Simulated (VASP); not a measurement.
# Ag (R-3m) in VASP: further runs, part 2 of 3

VASP 6.6.1. The steps go on from the part before.

### 3 Relaxation of cell and atoms, PBEsol, target pressure 2 GPa, at which the enthalpy is minimised

File INCAR:

```
PREC     = Accurate       # precision mode
ENCUT    = 600            # plane-wave cutoff, eV
EDIFF    = 1E-6           # SCF threshold, eV
ISMEAR   = -1             # smearing method
SIGMA    = 0.05           # smearing width, eV
LREAL    = False          # projectors in reciprocal space
LASPH    = True           # aspherical terms in the spheres
NELM     = 80             # most SCF steps
ALGO     = Fast           # electronic algorithm
ISIF     = 3              # what is computed and relaxed
LWAVE    = False          # write WAVECAR
LCHARG   = False          # write CHGCAR
GGA      = PS             # functional
IBRION   = 2              # ionic algorithm
NSW      = 60             # ionic steps
EDIFFG   = -0.01          # ionic threshold
PSTRESS  = 20.0
```

File KPOINTS:

```
regular mesh
0
Gamma
  10 10 10
```

File POSCAR:

```
Ag
1.0
    1.4730471633      0.8504641763      7.2046500000
   -1.4730471633      0.8504641763      7.2046500000
    0.0000000000     -1.7009283525      7.2046500000
Ag
3
Direct
    0.2222810000      0.2222810000      0.2222810000
    0.7777190000      0.7777190000      0.7777190000
    0.0000000000      0.0000000000      0.0000000000
```

Potentials or basis: VASP PAW PBE potentials, release 64 (Ag).

On the command line:

```sh
cat potpaw_PBE.64/Ag/POTCAR > POTCAR
mpirun -np 1 vasp_std > vasp.out
```

It took 49 min on 1 thread of Intel Xeon Platinum 8259CL at 2.50GHz (Skylake/Cascade Lake), shared host; peak memory 0.59 GiB.

Results (log left out):

* Free energy: -9.8911 eV
* Relaxed volume: 16.42 Å³/atom
* Relaxed cell: a = 7.145 Å, b = 7.145 Å, c = 7.145 Å, α = 23.09°, β = 23.09°, γ = 23.09°
* Space group after relaxing (to 0.1 Å): R-3m (No. 166)
* Energy change on relaxing (the run minimises the enthalpy): -32.7 meV/atom
* Ionic steps: 7
* Pressure after relaxing: 2.1 GPa
* Band gap on the k mesh: zero (an odd number of electrons rules out a gap without spin polarisation)

The path:
```
step  energy change (eV)  largest force (eV/Å)  pressure (GPa)  volume (Å³)
   1              0.0000                0.0020           -7.29        54.15
   2              0.0152                0.0144           11.15        46.36
   3             -0.0980                0.0063            1.86        49.26
   4             -0.0968                0.0064            2.17        49.17
   5             -0.0984                0.0035            1.90        49.29
   6             -0.0985                0.0036            1.86        49.30
   7             -0.0980                0.0008            2.06        49.25
```

Final structure:
```cif
data_structure
_symmetry_space_group_name_H-M 'P 1'
_symmetry_Int_Tables_number 1
_cell_length_a 7.1450
_cell_length_b 7.1450
_cell_length_c 7.1450
_cell_angle_alpha 23.091
_cell_angle_beta 23.091
_cell_angle_gamma 23.091
_cell_volume 49.25
loop_
_atom_site_label
_atom_site_type_symbol
_atom_site_fract_x
_atom_site_fract_y
_atom_site_fract_z
_atom_site_occupancy
Ag1 Ag 0.22231 0.22231 0.22231 1
Ag2 Ag 0.77769 0.77769 0.77769 1
Ag3 Ag 0.00000 0.00000 0.00000 1
```

Levels at points of the mesh, in eV from the Fermi level:
```
           k point  band 15  band 16  band 17  band 18  band 19  band 20
(0.00, 0.00, 0.00)    -3.25    -3.25    -3.11    -3.11     8.41     8.44
(0.50, 0.00, 0.00)    -2.75    -0.11     1.22     1.40     5.22     5.37
(0.50, 0.50, 0.00)    -2.70     0.15     0.56     1.65     4.38     6.25
(0.50, 0.50, 0.50)    -3.60    -2.94    -2.94    -0.43     3.98    14.46
```

Caveat: the cell is relaxed towards a set pressure, so the run minimises the enthalpy, not the energy; the PAW data sets were made with another functional, which shifts forces and pressure a little.

### 4 Relaxation of cell and atoms, PBEsol, target pressure 5 GPa, at which the enthalpy is minimised

File INCAR:

```
ALGO = Fast
EDIFF = 1E-6
EDIFFG = -0.01
ENCUT = 600
GGA = PS
IBRION = 2
ISIF = 3
ISMEAR = -1
LASPH = True
LCHARG = False
LREAL = False
LWAVE = False
NELM = 80
NSW = 60
PREC = Accurate
PSTRESS = 50.0
SIGMA = 0.05
```

File KPOINTS:

```
k-points
0
Gamma
  10 10 10
```

POSCAR is that of step 3.

Potentials or basis: VASP PAW PBE potentials, release 64 (Ag).

On the command line:

```sh
cat potpaw_PBE.64/Ag/POTCAR > POTCAR
mpirun -np 1 vasp_std > vasp.out
```

OUTCAR:

```text
EDIFF = 1E-6
   EDIFFG = -0.01
   ENCUT = 600
   GGA = PS
   IBRION = 2
   ISIF = 3
   ISMEAR = -1
   LASPH = True
   LREAL = False
   NELM = 80
   NSW = 60
   PREC = Accurate
   PSTRESS = 50.0

 ion  position               nearest neighbor table
   1  0.222  0.222  0.222-   3 2.94   3 2.94   3 2.94   2 2.94   2 2.94   2 2.94
   2  0.778  0.778  0.778-   3 2.94   3 2.94   3 2.94   1 2.94   1 2.94   1 2.94
   3  0.000  0.000  0.000-   2 2.94   1 2.94   2 2.94   2 2.94   1 2.94   1 2.94

  LATTYP: Found a trigonal (rhomboedric) cell.
 ALAT       =     7.4027115899
 COS(alpha) =     0.9208079399

  Lattice vectors:

 A1 = (   1.4730471633,   0.8504641763,   7.2046500000)
 A2 = (  -1.4730471633,   0.8504641763,   7.2046500000)
 A3 = (   0.0000000000,  -1.7009283525,   7.2046500000)

Analysis of symmetry for initial positions (statically):
=====================================================================
 Subroutine PRICEL returns:
 Original cell was already a primitive cell.

 Routine SETGRP: Setting up the symmetry group for a
 trigonal (rhombohedral) supercell.

 Subroutine GETGRP returns: Found 12 space group operations
 (whereof 12 operations were pure point group operations)
 out of a pool of 12 trial point group operations.

The static configuration has the point symmetry D_3d.

Analysis of symmetry for dynamics (positions and initial velocities):
=====================================================================
 Subroutine PRICEL returns:
 Original cell was already a primitive cell.

 Routine SETGRP: Setting up the symmetry group for a
 trigonal (rhombohedral) supercell.

 Subroutine GETGRP returns: Found 12 space group operations
 (whereof 12 operations were pure point group operations)
 out of a pool of 12 trial point group operations.

The dynamic configuration has the point symmetry D_3d.

 Subroutine INISYM returns: Found 12 space group operations
 (whereof 12 operations are pure point group operations),
 and found     1 'primitive' translations

----------------------------------------------------------------------------------------

                                     Primitive cell

  volume of cell :      54.1548

  direct lattice vectors                    reciprocal lattice vectors
     1.473047163  0.850464176  7.204650000     0.339432445  0.195971413  0.046266416
    -1.473047163  0.850464176  7.204650000    -0.339432445  0.195971413  0.046266416
     0.000000000 -1.700928353  7.204650000     0.000000000 -0.391942827  0.046266416

  length of vectors
     7.402711590  7.402711590  7.402711590     0.394664111  0.394664111  0.394664111

  position of ions in fractional coordinates (direct lattice)
     0.222281000  0.222281000  0.222281000
     0.777719000  0.777719000  0.777719000
     0.000000000  0.000000000  0.000000000

  ion indices of the primitive-cell ions
   primitive index   ion index
                 1           1
                 2           2
                 3           3

----------------------------------------------------------------------------------------

 KPOINTS: k-points

Automatic generation of k-mesh.
 Grid dimensions read from file:
 generate k-points for:   10   10   10

 Generating k-lattice:

  Cartesian coordinates                     Fractional coordinates (reciprocal lattice)
     0.033943244  0.019597141  0.004626642     0.100000000  0.000000000 -0.000000000
    -0.033943244  0.019597141  0.004626642     0.000000000  0.100000000 -0.000000000
     0.000000000 -0.039194283  0.004626642    -0.000000000 -0.000000000  0.100000000

  Length of vectors
     0.039466411  0.039466411  0.039466411

  Shift w.r.t. Gamma in fractional coordinates (k-lattice)
     0.000000000  0.000000000  0.000000000

 Subroutine IBZKPT returns following result:
 ===========================================

 Found    116 irreducible k-points:

 Following reciprocal coordinates:
            Coordinates               Weight
  0.000000  0.000000  0.000000      1.000000
  0.100000 -0.000000 -0.000000      6.000000
  0.200000 -0.000000 -0.000000      6.000000
  0.300000 -0.000000 -0.000000      6.000000
  0.400000 -0.000000 -0.000000      6.000000
  0.500000 -0.000000 -0.000000      3.000000
[... 16 lines left out ...]
  0.300000  0.300000 -0.000000      6.000000
  0.400000  0.300000 -0.000000     12.000000
 [... further k-points ...]
   k-points           NKPTS =    116   k-points in BZ     NKDIM =    116   number of bands    NBANDS=     20
   number of dos      NEDOS =    301   number of ions     NIONS =      3
   total plane-waves  NPLWV = 216000
   dimension x,y,z NGX =    60 NGY =   60 NGZ =   60
   dimension x,y,z NGXF=   120 NGYF=  120 NGZF=  120
   ions per type =               3
   NGX,Y,Z   is equivalent  to a cutoff of  13.47, 13.47, 13.47 a.u.
   NGXF,Y,Z  is equivalent  to a cutoff of  26.95, 26.95, 26.95 a.u.
 SYSTEM =  unknown system
   PREC   = accura    normal or accurate (medium, high low for compatibility)
   ISTART =      0    job   : 0-new  1-cont  2-samecut
   ICHARG =      2    charge: 1-file 2-atom 10-const
   ISPIN  =      1    spin polarized calculation?
   LNONCOLLINEAR =      F non collinear calculations
   LSORBIT =      F    spin-orbit coupling
   LASPH  =      T    aspherical Exc in radial PAW
   ENCUT  =  600.0 eV  44.10 Ry    6.64 a.u.  14.79 14.79 14.79*2*pi/ulx,y,z
   NELM   =     80;   NELMIN=  2; NELMDL= -5     # of ELM steps
   EDIFF  = 0.1E-05   stopping-criterion for ELM
   LREAL  =      F    real-space projection
   EDIFFG = -.1E-01   stopping-criterion for IOM
   NSW    =     60    number of steps for IOM
   IBRION =      2    ionic relax: 0-MD 1-quasi-New 2-CG
   NFREE  =      1    steps in history (QN), initial steepest desc. (CG)
   ISIF   =      3    stress and relaxation
   ISYM   =      2    0-nonsym 1-usesym 2-fastsym
   POTIM  = 0.5000    time-step for ionic-motion
   TEBEG  =    0.0;   TEEND  =   0.0 temperature during run
   PSTRESS=   50.0 pullay stress
   NELECT =      33.0000    total number of electrons
   NUPDOWN=      -1.0000    fix difference up-down
   EMIN   =  10.00;   EMAX   =-10.00  energy-range for DOS
   EFERMI =   0.00;   METHOD = LEGACY
   ISMEAR =    -1;   SIGMA  =   0.05  broadening in eV -4-tet -1-fermi 0-gaus
   EFERMI_NEDOS =   21; number of points for ismear=-14 and -15
   IALGO  =     68    algorithm
   IMIX   =      4    mixing-type and parameters
     AMIX     =   0.40;   BMIX     =  1.00
     AMIX_MAG =   1.60;   BMIX_MAG =  1.00
  volume/ion in A,a.u.               =      18.05       121.82
  Fermi-wavevector in a.u.,A,eV,Ry     =   1.387929  2.622805 26.209536  1.926347
  Thomas-Fermi vector in A             =   2.512103
   LORBIT       =      0    0 simple, 1 ext, 2 COOP (PROOUT), +10 PAW based schemes
   GGA     = PS    functional components
   LHFCALC =     F    Hartree Fock is set to
   AEXX    =    0.0000 exact exchange contribution
   IVDW    =     0    specifies the selected vdW correction
   LEPSILON=     F    determine dielectric tensor
   LRPA    =     F    only Hartree local field effects (RPA)
 conjugate gradient relaxation of ions
 non-spin polarized calculation
 RMM-DIIS sequential band-by-band and
  energy-cutoff  :      600.00
  volume of cell :       54.15
 maximum number of plane-waves:      1826
   NGX = 29   NGY = 29   NGZ = 29

--------------------------------------- Ionic step        1  -------------------------------------------

 number of electron      32.9999996 magnetization

 Free energy of the ion-electron system (eV)
  ---------------------------------------------------
  ext. energy  EPLUGINS =         0.00000000
  ---------------------------------------------------
  free energy    TOTEN  =        -9.79313580 eV

  energy without entropy =       -9.78487673  energy(sigma->0) =       -9.78900627

------------------------ aborting loop because EDIFF is reached ----------------------------------------

  FORCE on cell =-STRESS in cart. coord.  units (eV):
  Direction    XX          YY          ZZ          XY          YZ          ZX
  --------------------------------------------------------------------------------------
  -------------------------------------------------------------------------------------
  Total       -2.4034689     -2.4034689     -2.5846628      0.0000000     -0.0000000      0.0000000
  in kB      -71.1069874    -71.1069874    -76.4676366      0.0000000     -0.0000000      0.0000000
  external PRESSURE =    -122.8938705 kB  Pullay stress =      50.0000000 kB
[... 26 lines left out ...]
--------------------------------------- Ionic step        2  -------------------------------------------

 number of electron      33.0000003 magnetization

 E-fermi :  10.4531     XC(G=0): -13.3301

 val. band max:       10.4103665867   @ k =  -0.3000  -0.4000   0.2000
 cond. band min:      10.4549323529   @ k =  -0.3000   0.4000   0.2000
 fundamental gap:      0.0445657662
 Fermi energy:        10.4531449438

 k-point     1 :       0.0000    0.0000    0.0000
  band No.  band energies     occupation
      1       1.4946      2.00000
      2       3.2190      2.00000
      3       3.2306      2.00000
      4       5.1022      2.00000
      5       5.1022      2.00000
      6       5.1522      2.00000
[... 776 lines left out ...]
--------------------------------------- Ionic step        8  -------------------------------------------

 number of electron      33.0000000 magnetization

 Free energy of the ion-electron system (eV)
  ---------------------------------------------------
  ext. energy  EPLUGINS =         0.00000000
  ---------------------------------------------------
  free energy    TOTEN  =        -9.86820239 eV

  energy without entropy =       -9.85881583  energy(sigma->0) =       -9.86350911

 E-fermi :   9.0116     XC(G=0): -12.7714

 val. band max:        9.0028610375   @ k =  -0.1000   0.2000   0.1000
 cond. band min:       9.0193831599   @ k =  -0.3000  -0.4000   0.2000
 fundamental gap:      0.0165221224
 Fermi energy:         9.0115680299

 k-point     1 :       0.0000    0.0000    0.0000
  band No.  band energies     occupation
      1       0.8061      2.00000
      2       2.4366      2.00000
      3       2.4509      2.00000
      4       4.0673      2.00000
      5       4.0673      2.00000
      6       4.1225      2.00000
[... 577 lines left out ...]
  energy  without entropy=       -9.8588158277  energy(sigma->0) =       -9.86350911

  enthalpy is  TOTEN    =        -8.3645340124 eV   P V=        1.5036683752

 reached required accuracy - stopping structural energy minimisation
```

OSZICAR:

```text
N       E                     dE             d eps       ncg     rms          rms(c)
DAV:   1     0.225151629843E+03    0.22515E+03   -0.18408E+04  4648   0.178E+03
[... 73 lines left out ...]
   7 F= -.83644421E+01 E0= -.83597392E+01  d E =-.278790E-03
       N       E                     dE             d eps       ncg     rms          rms(c)
DAV:   1    -0.986879930476E+01    0.25969E-03   -0.25692E-02  4884   0.131E+00    0.136E-01
RMM:   2    -0.986833311472E+01    0.46619E-03   -0.69721E-04  4640   0.231E-01    0.648E-02
RMM:   3    -0.986821975884E+01    0.11336E-03   -0.11797E-04  4640   0.770E-02    0.271E-02
RMM:   4    -0.986820191633E+01    0.17843E-04   -0.33799E-05  4640   0.423E-02    0.880E-03
RMM:   5    -0.986820238760E+01   -0.47128E-06   -0.26764E-06  3042   0.128E-02
   8 F= -.83645340E+01 E0= -.83598407E+01  d E =-.918782E-04
```

It took 54 min on 1 thread of Intel Xeon Platinum 8259CL at 2.50GHz (Skylake/Cascade Lake), shared host; peak memory 0.6 GiB.

Results:

| Item | Value |
| --- | --- |
| Free energy | -9.8682 eV |
| Relaxed volume | 16.06 Å³/atom |
| Relaxed cell | a = 7.097 Å, b = 7.097 Å, c = 7.097 Å, α = 23.07°, β = 23.07°, γ = 23.07° |
| Space group after relaxing (to 0.1 Å) | R-3m (No. 166) |
| Energy change on relaxing (the run minimises the enthalpy) | -25.0 meV/atom |
| Ionic steps | 8 |
| Pressure after relaxing | 5.0 GPa |
| Band gap on the k mesh | zero (an odd number of electrons rules out a gap without spin polarisation) |

The path:
```tsv
step	energy change (eV)	largest force (eV/Å)	pressure (GPa)	volume (Å³)
1	0.0000	0.0020	-7.29	54.15
2	0.2504	0.0251	18.87	44.01
3	-0.0809	0.0081	4.34	48.39
4	-0.0744	0.0086	4.93	48.17
5	-0.0706	0.0088	5.32	48.05
6	-0.0772	0.0041	4.72	48.25
7	-0.0759	0.0059	4.90	48.21
8	-0.0751	0.0019	4.99	48.18
```

Final structure:
```
CELL_PARAMETERS angstrom
1.41930 0.81943 6.90482
-1.41930 0.81943 6.90482
0.00000 -1.63887 6.90482
ATOMIC_POSITIONS crystal
Ag 0.22231 0.22231 0.22231
Ag 0.77769 0.77769 0.77769
Ag 0.00000 0.00000 0.00000
```

Caveat: the cell is relaxed towards a set pressure, so the run minimises the enthalpy, not the energy; the PAW data sets were made with another functional, which shifts forces and pressure a little.

[end of part 2 of 3]

The gap in the log of VASP goes by the Fermi energy; the results here count the filled bands.